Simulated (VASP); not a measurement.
Here is a VASP 6.6.1 calculation.

Contents of INCAR:

```
SYSTEM = Te3MoPt
PREC = Accurate
ENCUT = 520
EDIFF = 1E-6
ISMEAR = 0
SIGMA = 0.1
LREAL = .FALSE.
LASPH = .TRUE.
NELM = 80
ALGO = Normal
ISIF = 2
LWAVE = .FALSE.
LCHARG = .FALSE.
GGA = PE
NBANDS = 29
```

Contents of KPOINTS:

```
regular mesh
0
G
  6 6 6
  0 0 0
```

POSCAR

```
Te3MoPt
1.0
    3.1864122398      1.8396759644      3.8853322144
   -3.1864122398      1.8396759644      3.8853322144
    0.0000000000     -3.6793519289      3.8853322144
Te Mo Pt
3 1 1
Direct
    0.5000000000      0.5000000000      0.0000000000
    0.0000000000      0.5000000000      0.5000000000
    0.5000000000      0.0000000000      0.5000000000
    0.5000000000      0.5000000000      0.5000000000
    0.0000000000      0.0000000000      0.0000000000
```

Potentials or basis: VASP PAW PBE potentials, release 64 (Te, Mo_sv, Pt).

Command:

```sh
$ cat potpaw_PBE.64/Te/POTCAR potpaw_PBE.64/Mo_sv/POTCAR potpaw_PBE.64/Pt/POTCAR > POTCAR
$ mpirun -np 1 vasp_std > vasp.out
```

(1) Predict the pressure.

(2) Predict the band gap on the k mesh.

Results:

(1) -0.1 GPa.

(2) zero (bands 21 and 22 overlap by 0.78 eV).

Caveat: spin-orbit coupling is left out, which moves the levels of the heavy elements.

The PBE single point behind this (5 atoms in its input) needed 83 s on one MPI rank of Intel Xeon Platinum 8488C (Sapphire Rapids). The host was shared, so the time is rough.
